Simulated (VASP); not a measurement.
# HW4Se8F in VASP: single point with PBE+D3(BJ)

Aim: the single point of HW4Se8F with PBE+D3(BJ).

Everything below comes from runs of VASP 6.6.1. Logs are shortened: lines on timing, memory, paths and dates and some standing lists are left out, and cuts for length are marked.

### 1 The cell of the first run

The cell holds a slab with vacuum, 14 atoms: a = 6.640 Å, b = 6.640 Å, c = 14.150 Å, α = 90.00°, β = 90.00°, γ = 120.00°.

### 2 Single point, PBE+D3(BJ)

File INCAR:

```
SYSTEM = HW4Se8F
PREC = Accurate ; ENCUT = 520
EDIFF = 1E-6 ; ISMEAR = 0
SIGMA = 0.02 ; LREAL = .False.
LASPH = .True. ; NELM = 120
ALGO = Normal ; ISIF = 2
LWAVE = .False. ; LCHARG = .True.
GGA = PE ; IVDW = 12
LELF = .True. ; LVHAR = .True.
NBANDS = 69 ; GGA_COMPAT = .False.
NELMDL = -8
```

File KPOINTS:

```
regular mesh
0
Gamma
  3 3 1
  0 0 0
```

File POSCAR:

```
HW4Se8F
1.0
    6.6400000000      0.0000000000      0.0000000000
   -3.3200000000      5.7504090000      0.0000000000
    0.0000000000      0.0000000000     14.1500000000
W Se F H
4 8 1 1
Direct
   -0.0032141441      0.0038075553      0.1737513074
   -0.0084790270      0.4973268858      0.1782224028
    0.4958771824      0.0077001479      0.1791792226
    0.4975483979      0.4998889644      0.1771339929
    0.3238024415      0.1691928348      0.2958800000
    0.3327291980      0.1705589985      0.0572214134
    0.3232450857      0.6642386655      0.2968170318
    0.3294096956      0.6692061382      0.0603209894
    0.8286146305      0.1863117910      0.3069932155
    0.8269875385      0.1700877277      0.0575103887
    0.8344280210      0.6728340541      0.2960317314
    0.8290244654      0.6658688104      0.0578617668
    0.7137818140      0.3280726640      0.4156033216
    0.6894170981     -0.0981787556      0.2260361837
```

Potentials or basis: VASP PAW PBE potentials, release 64 (W_sv, Se, F, H).

Run with:

```bash
$ cat potpaw_PBE.64/W_sv/POTCAR potpaw_PBE.64/Se/POTCAR potpaw_PBE.64/F/POTCAR potpaw_PBE.64/H/POTCAR > POTCAR
$ mpirun -np 1 vasp_std > vasp.out
```

OUTCAR:

```text
SYSTEM = HW4Se8F
   PREC = Accurate
   ENCUT = 520
   EDIFF = 1E-6
   ISMEAR = 0
   LREAL = .False.
   LASPH = .True.
   NELM = 120
   ISIF = 2
   GGA = PE
   IVDW = 12
   NELMDL = -8
 IVDW          = 12

 ion  position               nearest neighbor table
   1  0.997  0.004  0.174-  14 1.95  10 2.54   6 2.54  12 2.54   5 2.55  11 2.57   9 2.76   2 3.30
                             3 3.30   4 3.31   4 3.33   3 3.34   2 3.35
   2  0.992  0.497  0.178-  11 2.54   7 2.54  10 2.54   9 2.55  12 2.55   8 2.56   3 3.27   4 3.29
                             1 3.30   1 3.35   4 3.35   3 3.37
   3  0.496  0.008  0.179-  14 1.87   5 2.53   6 2.55  10 2.57   8 2.57   7 2.58   9 2.63   4 3.26
                             2 3.27   1 3.30   1 3.34   2 3.37   4 3.38
   4  0.498  0.500  0.177-   5 2.54   6 2.54  12 2.55   8 2.55  11 2.57   7 2.58   3 3.26   2 3.29
                             1 3.31   1 3.33   2 3.35   3 3.38
   5  0.324  0.169  0.296-   3 2.53   4 2.54   1 2.55
   6  0.333  0.171  0.057-   1 2.54   4 2.54   3 2.55
   7  0.323  0.664  0.297-   2 2.54   4 2.58   3 2.58
   8  0.329  0.669  0.060-   4 2.55   2 2.56   3 2.57
   9  0.829  0.186  0.307-  13 2.13   2 2.55   3 2.63   1 2.76
  10  0.827  0.170  0.058-   1 2.54   2 2.54   3 2.57
  11  0.834  0.673  0.296-   2 2.54   4 2.57   1 2.57
  12  0.829  0.666  0.058-   1 2.54   4 2.55   2 2.55
  13  0.714  0.328  0.416-   9 2.13
  14  0.689  0.902  0.226-   3 1.87   1 1.95

  LATTYP: Found a hexagonal cell.
 ALAT       =     6.6400000000
 C/A-ratio  =     2.1310240964

  Lattice vectors:

 A1 = (   6.6400000000,   0.0000000000,   0.0000000000)
 A2 = (  -3.3200000000,   5.7504090000,   0.0000000000)
 A3 = (   0.0000000000,   0.0000000000,  14.1500000000)

Analysis of symmetry for initial positions (statically):
=====================================================================
 Subroutine PRICEL returns:
 Original cell was already a primitive cell.

 Routine SETGRP: Setting up the symmetry group for a
 hexagonal supercell.

 Subroutine GETGRP returns: Found  1 space group operations
 (whereof  1 operations were pure point group operations)
 out of a pool of 24 trial point group operations.

The static configuration has the point symmetry C_1 .

Analysis of symmetry for dynamics (positions and initial velocities):
=====================================================================
 Subroutine PRICEL returns:
 Original cell was already a primitive cell.

 Routine SETGRP: Setting up the symmetry group for a
 hexagonal supercell.

 Subroutine GETGRP returns: Found  1 space group operations
 (whereof  1 operations were pure point group operations)
 out of a pool of 24 trial point group operations.

The dynamic configuration has the point symmetry C_1 .

 Subroutine INISYM returns: Found  1 space group operations
 (whereof  1 operations are pure point group operations),
 and found     1 'primitive' translations

----------------------------------------------------------------------------------------

                                     Primitive cell

  volume of cell :     540.2854

  direct lattice vectors                    reciprocal lattice vectors
     6.640000000  0.000000000  0.000000000     0.150602410  0.086950337  0.000000000
    -3.320000000  5.750409000  0.000000000     0.000000000  0.173900674  0.000000000
     0.000000000  0.000000000 14.150000000     0.000000000  0.000000000  0.070671378

  length of vectors
     6.640000000  6.640000276 14.150000000     0.173900681  0.173900674  0.070671378

  position of ions in fractional coordinates (direct lattice)
     0.996785856  0.003807555  0.173751307
     0.991520973  0.497326886  0.178222403
     0.495877182  0.007700148  0.179179223
     0.497548398  0.499888964  0.177133993
     0.323802441  0.169192835  0.295880000
     0.332729198  0.170558998  0.057221413
     0.323245086  0.664238666  0.296817032
     0.329409696  0.669206138  0.060320989
     0.828614630  0.186311791  0.306993216
     0.826987538  0.170087728  0.057510389
     0.834428021  0.672834054  0.296031731
     0.829024465  0.665868810  0.057861767
     0.713781814  0.328072664  0.415603322
     0.689417098  0.901821244  0.226036184

  ion indices of the primitive-cell ions
   primitive index   ion index
                 1           1
                 2           2
                 3           3
                 4           4
                 5           5
                 6           6
                 7           7
                 8           8
                 9           9
                10          10
                11          11
                12          12
                13          13
                14          14

----------------------------------------------------------------------------------------

 KPOINTS: regular mesh

Automatic generation of k-mesh.
 Grid dimensions read from file:
 generate k-points for:    3    3    1

 Generating k-lattice:

  Cartesian coordinates                     Fractional coordinates (reciprocal lattice)
     0.050200803  0.028983446  0.000000000     0.333333333  0.000000000  0.000000000
     0.000000000  0.057966891  0.000000000     0.000000000  0.333333333  0.000000000
     0.000000000  0.000000000  0.070671378     0.000000000  0.000000000  1.000000000

  Length of vectors
     0.057966894  0.057966891  0.070671378

  Shift w.r.t. Gamma in fractional coordinates (k-lattice)
     0.000000000  0.000000000  0.000000000

 Subroutine IBZKPT returns following result:
 ===========================================

 Found      5 irreducible k-points:

 Following reciprocal coordinates:
            Coordinates               Weight
  0.000000  0.000000  0.000000      1.000000
  0.333333  0.000000  0.000000      2.000000
  0.000000  0.333333  0.000000      2.000000
 -0.333333  0.333333  0.000000      2.000000
  0.333333  0.333333  0.000000      2.000000
   k-points           NKPTS =      5   k-points in BZ     NKDIM =      5   number of bands    NBANDS=     69
   number of dos      NEDOS =    301   number of ions     NIONS =     14
   total plane-waves  NPLWV = 270000
   dimension x,y,z NGX =    50 NGY =   50 NGZ =  108
   dimension x,y,z NGXF=   100 NGYF=  100 NGZF=  216
   ions per type =               4   8   1   1
   NGX,Y,Z   is equivalent  to a cutoff of  12.52, 12.52, 12.69 a.u.
   NGXF,Y,Z  is equivalent  to a cutoff of  25.04, 25.04, 25.38 a.u.
 SYSTEM =  HW4Se8F
   PREC   = accura    normal or accurate (medium, high low for compatibility)
   ISTART =      0    job   : 0-new  1-cont  2-samecut
   ICHARG =      2    charge: 1-file 2-atom 10-const
   ISPIN  =      1    spin polarized calculation?
   LNONCOLLINEAR =      F non collinear calculations
   LSORBIT =      F    spin-orbit coupling
   LASPH  =      T    aspherical Exc in radial PAW
   ENCUT  =  520.0 eV  38.22 Ry    6.18 a.u.  12.35 12.35 26.31*2*pi/ulx,y,z
   NELM   =    120;   NELMIN=  2; NELMDL= -8     # of ELM steps
   EDIFF  = 0.1E-05   stopping-criterion for ELM
   LREAL  =      F    real-space projection
[... 7 lines left out ...]
   TEBEG  =    0.0;   TEEND  =   0.0 temperature during run
   PSTRESS=    0.0 pullay stress
   NELECT =     112.0000    total number of electrons
   NUPDOWN=      -1.0000    fix difference up-down
   EMIN   =  10.00;   EMAX   =-10.00  energy-range for DOS
   EFERMI =   0.00;   METHOD = LEGACY
   ISMEAR =     0;   SIGMA  =   0.02  broadening in eV -4-tet -1-fermi 0-gaus
   EFERMI_NEDOS =   21; number of points for ismear=-14 and -15
   IALGO  =     38    algorithm
   IMIX   =      4    mixing-type and parameters
     AMIX     =   0.40;   BMIX     =  1.00
     AMIX_MAG =   1.60;   BMIX_MAG =  1.00
  volume/ion in A,a.u.               =      38.59       260.43
  Fermi-wavevector in a.u.,A,eV,Ry     =   0.968887  1.830931 12.772358  0.938742
  Thomas-Fermi vector in A             =   2.098894
   LORBIT       =      0    0 simple, 1 ext, 2 COOP (PROOUT), +10 PAW based schemes
   GGA     = PE    functional components
   LHFCALC =     F    Hartree Fock is set to
   AEXX    =    0.0000 exact exchange contribution
   IVDW    =    12    specifies the selected vdW correction
   LEPSILON=     F    determine dielectric tensor
   LRPA    =     F    only Hartree local field effects (RPA)
 non-spin polarized calculation
 Gauss-broadening in eV      SIGMA  =   0.02
  energy-cutoff  :      520.00
  volume of cell :      540.29
 maximum number of plane-waves:     14580
 NGX is ok and might be reduce to    50
   NGX = 25   NGY = 25   NGZ = 53

 number of electron     112.0000000 magnetization

 Free energy of the ion-electron system (eV)
  ---------------------------------------------------
  ext. energy  EPLUGINS =         0.00000000
  ---------------------------------------------------
  free energy    TOTEN  =       -92.00355497 eV

  energy without entropy =      -92.00355497  energy(sigma->0) =      -92.00355497

 E-fermi :  -0.2622     XC(G=0):  -5.8177

 val. band max:       -0.4545367462   @ k =   0.3333   0.3333   0.0000
 cond. band min:       0.8074985034   @ k =   0.3333   0.3333   0.0000
 fundamental gap:      1.2620352495
 Fermi energy:        -0.2621636450

 k-point     1 :       0.0000    0.0000    0.0000
  band No.  band energies     occupation
      1     -74.6968      2.00000
      2     -74.6813      2.00000
      3     -74.5680      2.00000
      4     -74.3744      2.00000
      5     -39.0712      2.00000
      6     -38.9590      2.00000
[... 60 lines left out ...]
     67       2.7545      0.00000
     68       3.1082      0.00000

 k-point     2 :       0.3333    0.0000    0.0000
  band No.  band energies     occupation
      1     -74.6968      2.00000
      2     -74.6813      2.00000
      3     -74.5681      2.00000
      4     -74.3744      2.00000
      5     -39.0589      2.00000
      6     -38.9477      2.00000
[... 60 lines left out ...]
     67       2.7179      0.00000
     68       2.9307      0.00000

 k-point     3 :       0.0000    0.3333    0.0000
  band No.  band energies     occupation
      1     -74.6965      2.00000
      2     -74.6816      2.00000
      3     -74.5680      2.00000
      4     -74.3744      2.00000
      5     -39.0419      2.00000
      6     -38.9643      2.00000
[... 60 lines left out ...]
     67       2.7101      0.00000
     68       2.8928      0.00000

 k-point     4 :      -0.3333    0.3333    0.0000
  band No.  band energies     occupation
      1     -74.6966      2.00000
      2     -74.6816      2.00000
      3     -74.5680      2.00000
      4     -74.3744      2.00000
      5     -39.0363      2.00000
      6     -38.9688      2.00000
[... 60 lines left out ...]
     67       2.7109      0.00000
     68       2.9323      0.00000

 k-point     5 :       0.3333    0.3333    0.0000
  band No.  band energies     occupation
      1     -74.6965      2.00000
      2     -74.6816      2.00000
      3     -74.5680      2.00000
      4     -74.3745      2.00000
      5     -39.0298      2.00000
      6     -38.9666      2.00000
[... 60 lines left out ...]
     67       2.6468      0.00000
     68       2.9081      0.00000
 [bands above 68 left out]

------------------------ aborting loop because EDIFF is reached ----------------------------------------

 Edisp (eV)   -4.21049

 E8    (eV) :    -1.9538

  FORCE on cell =-STRESS in cart. coord.  units (eV):
  Direction    XX          YY          ZZ          XY          YZ          ZX
  --------------------------------------------------------------------------------------
  -------------------------------------------------------------------------------------
  Total      -3.01288    -3.70563    -0.04083    -0.70138    -0.06210     0.11213
  in kB      -8.93448   -10.98878    -0.12108    -2.07988    -0.18416     0.33251
  external pressure =       -6.68 kB  Pullay stress =        0.00 kB

 VOLUME and BASIS-vectors are now :
 -----------------------------------------------------------------------------
  energy-cutoff  :      520.00
  volume of cell :      540.29
      direct lattice vectors                 reciprocal lattice vectors
     6.640000000  0.000000000  0.000000000     0.150602410  0.086950337  0.000000000
    -3.320000000  5.750409000  0.000000000     0.000000000  0.173900674  0.000000000
     0.000000000  0.000000000 14.150000000     0.000000000  0.000000000  0.070671378

 POSITION                                       TOTAL-FORCE (eV/Angst)
 -----------------------------------------------------------------------------------
      6.60602      0.02190      2.45858        -0.044808      0.005808      0.047810
      4.93257      2.85983      2.52185        -0.007369      0.011730      0.067923
      3.26706      0.04428      2.53539        -0.040792      0.031327      0.067835
      1.64409      2.87457      2.50645        -0.024954      0.011645      0.053684
      1.58833      0.97293      4.18670        -0.066092      0.015301      0.096841
      1.64307      0.98078      0.80968        -0.029230      0.014340      0.000750
     -0.05893      3.81964      4.19996        -0.023380      0.050207      0.098186
     -0.03448      3.84821      0.85354        -0.018033      0.019514      0.014488
      4.88345      1.07137      4.34395        -0.149383     -0.039180      0.070507
      4.92651      0.97807      0.81377        -0.034206      0.028508      0.000253
      3.30679      3.86907      4.18885        -0.004646      0.010318      0.115898
      3.29404      3.82902      0.81874        -0.016489     -0.000385      0.007174
      3.65031      1.88655      5.88079         0.022777      0.035317      0.044880
      1.58368      5.18584      3.19841         0.436603     -0.194451     -0.686227
 -----------------------------------------------------------------------------------
    total drift:                               -0.000270      0.000012     -0.000217

  FREE ENERGIE OF THE ION-ELECTRON SYSTEM (eV)
  ---------------------------------------------------
  free  energy   TOTEN  =       -96.2140450843 eV

  energy  without entropy=      -96.2140450843  energy(sigma->0) =      -96.21404508
```

Wall time 8.8 min (1 thread of Intel Xeon (Emerald Rapids), shared host); peak memory 0.7 GiB.

What came out:

```yaml
Free_energy: -96.2140 eV
Largest_force: 0.836 eV/Å
Band_gap_on_the_k_mesh: 1.26 eV
Dispersion_energy_per_atom: -0.301 eV
```

Forces in eV/Å, atoms in the order of the input:
```
W   -0.045  0.006  0.048
W   -0.007  0.012  0.068
W   -0.041  0.031  0.068
W   -0.025  0.012  0.054
Se  -0.066  0.015  0.097
Se  -0.029  0.014  0.001
Se  -0.023  0.050  0.098
Se  -0.018  0.020  0.014
Se  -0.149 -0.039  0.071
Se  -0.034  0.029  0.000
Se  -0.005  0.010  0.116
Se  -0.016  0.000  0.007
F    0.023  0.035  0.045
H    0.437 -0.194 -0.686
```

Levels at points of the mesh, in eV from the valence-band top:
| k point | band 53 | band 54 | band 55 | band 56 | band 57 | band 58 | band 59 | band 60 |
| --- | --- | --- | --- | --- | --- | --- | --- | --- |
| (0.00, 0.00, 0.00) | -0.93 | -0.79 | -0.38 | -0.02 | 2.01 | 2.21 | 2.29 | 2.45 |

Caveat: there is no dipole correction, which matters where the two faces differ; spin-orbit coupling is left out, which moves the levels of the heavy elements.
